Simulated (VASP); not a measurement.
Wanted: the native input for a VASP 6.6.1 run.

```
Task                   : single point
Functional             : LDA
Potentials or basis    : VASP PAW LDA potentials, release 64 (Ti_sv, Nb_sv)
Cutoff                 : 500 eV
k mesh                 : 18 × 18 × 10
Occupations            : gaussian, width 0.15 eV
Spin                   : no spin polarisation
Dipole correction      : no
Further INCAR settings : ALGO = Normal; EDIFF = 1e-06; NBANDS = 20
```

The structure of TiNb lies in POSCAR:

```
TiNb
1.0
    1.6410044300     -2.3180454500     -0.0434633522
    1.6410044300      2.3180454500      0.0434633522
    0.0000000000      0.0871114869      4.6459459700
Ti Nb
1 1
Direct
    0.5000000000      0.5000000000      0.5000000000
    0.0000000000      0.0000000000      0.0000000000
```

This cell differs from its parent crystal: strain +0.0375 x Voigt [0, 0, 0, 1, 0, 0].

These files were run (other wordings do the same):

INCAR

```
SYSTEM = TiNb
  ALGO = Normal
  EDIFF = 1E-6
  ENCUT = 500
  GGA_COMPAT = .False.
  ISIF = 2
  ISMEAR = 0
  LASPH = .True.
  LCHARG = .True.
  LELF = .True.
  LREAL = .False.
  LVHAR = .True.
  LWAVE = .False.
  NBANDS = 20
  NELM = 120
  PREC = Accurate
  SIGMA = 0.15
```

KPOINTS

```
k-points
0
Gamma
  18 18 10
  0 0 0
```

Potentials or basis: VASP PAW LDA potentials, release 64 (Ti_sv, Nb_sv).

The run is started by

```bash
$ cat potpaw_LDA.64/Ti_sv/POTCAR potpaw_LDA.64/Nb_sv/POTCAR > POTCAR
$ mpirun -np 1 vasp_std > vasp.out
```

Results of the run:

The pressure is -9.9 GPa and the band gap on the k mesh is zero (an odd number of electrons rules out a gap without spin polarisation).

Caveat: the cell differs from its parent crystal (strain +0.0375 x Voigt [0, 0, 0, 1, 0, 0]); the cell stands under tension.

It took 14 min on 1 thread of Oxide Virtual Turin-like Processor (shared host), peak memory 0.59 GiB.
